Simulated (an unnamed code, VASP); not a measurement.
# One calculation of Na3B, two programs

Contents of INCAR:

```
SYSTEM = Na3B
  ALGO = Fast
  EDIFF = 1E-6
  EDIFFG = -0.04
  ENCUT = 600
  GGA = PE
  IBRION = 2
  ISIF = 3
  ISMEAR = 0
  LASPH = .TRUE.
  LCHARG = .FALSE.
  LREAL = .FALSE.
  LWAVE = .FALSE.
  NELM = 60
  NSW = 90
  PREC = Accurate
  SIGMA = 0.1
```

Contents of KPOINTS:

```
k-points
0
G
  6 6 6
  0 0 0
```

File POSCAR:

```
Na3B
1.0
   -1.9757090549      1.9757090549      4.4132721747
    1.9757090549     -1.9757090549      4.4132721747
    1.9757090549      1.9757090549     -4.4132721747
Na B
3 1
Direct
    0.5000000000      0.5000000000      0.0000000000
    0.2500000000      0.7500000000      0.5000000000
    0.7500000000      0.2500000000      0.5000000000
    0.0000000000      0.0000000000      0.0000000000
```

Input for the unnamed code:

```yaml
crystal:
  lattice:
    - [-1.9757090549, 1.9757090549, 4.4132721747]
    - [1.9757090549, -1.9757090549, 4.4132721747]
    - [1.9757090549, 1.9757090549, -4.4132721747]
  atoms:
    - { symbol: Na, position: [0.5, 0.5, 0.0] }
    - { symbol: Na, position: [0.25, 0.75, 0.5] }
    - { symbol: Na, position: [0.75, 0.25, 0.5] }
    - { symbol: B, position: [0.0, 0.0, 0.0] }
basis:
  ecutwfc: 420
kpoints:
  mp_grid: { grid: [6, 6, 6] }
hamiltonian:
  xc: pbe
scf:
  occupations: { method: gaussian, width: 0.1 }
  lower_state_search: "off"
output:
  forces: true
  stress: true
  eigenvalues: true
relax:
  adjacent_minimum: "off"
  f_tol: 0.04
  max_steps: 70
  cell: { stress_tol: 0.4 }
```

Alike in both runs: task relaxation of cell and atoms; functional PBE; k mesh 6 × 6 × 6; occupations gaussian, width 0.1 eV; no spin polarisation.

```csv
,VASP,unnamed code
version,VASP 6.6.1,unnamed code
potentials or method,"VASP PAW PBE potentials, release 64 (Na_pv, B), cutoff 600 eV","scalar-relativistic, plane waves, PAW"
valence electrons in the cell,24,30
```

The unnamed code gave:

| Property | Result |
| --- | --- |
| gap on the k mesh at the Fermi level, each at its own relaxed structure (eV) | none |
| relaxed volume (Å³/atom) | 21.35 |
| relaxed cell length with the largest relative difference (Å) | 5.043 |

Question: Which values does VASP return?

Answer: gap on the k mesh at the Fermi level, each at its own relaxed structure (eV): none; relaxed volume (Å³/atom): 21.46; relaxed cell length with the largest relative difference (Å): 5.345.

A gap of «none» marks a metal or a gap that the smearing closes. One of these differences is far larger than is usual between the two programs; its cause wasn't traced. VASP's potentials hold 24 valence electrons a cell and the unnamed code's 30, so a difference there can come from the potentials and not from the codes.

The k mesh is coarse, so the values compare programs but aren't converged. Noted on VASP's run: the volume moved by over 15 %.

Cost of the runs:

- unnamed code: 26 s of wall time on 1 thread of an Intel Xeon Platinum 8375C (Ice Lake), started by `dft run input.yaml --threads 1 --pin off --max-ram 2560MiB --backend cpu --events-out ev --progress --plain --runs-dir out`.

Each run was timed once on a shared host, so it is rough. The unnamed code's time covers its whole relaxation, of 11 steps. The unnamed code was a development build. These times show the scale of the cost.
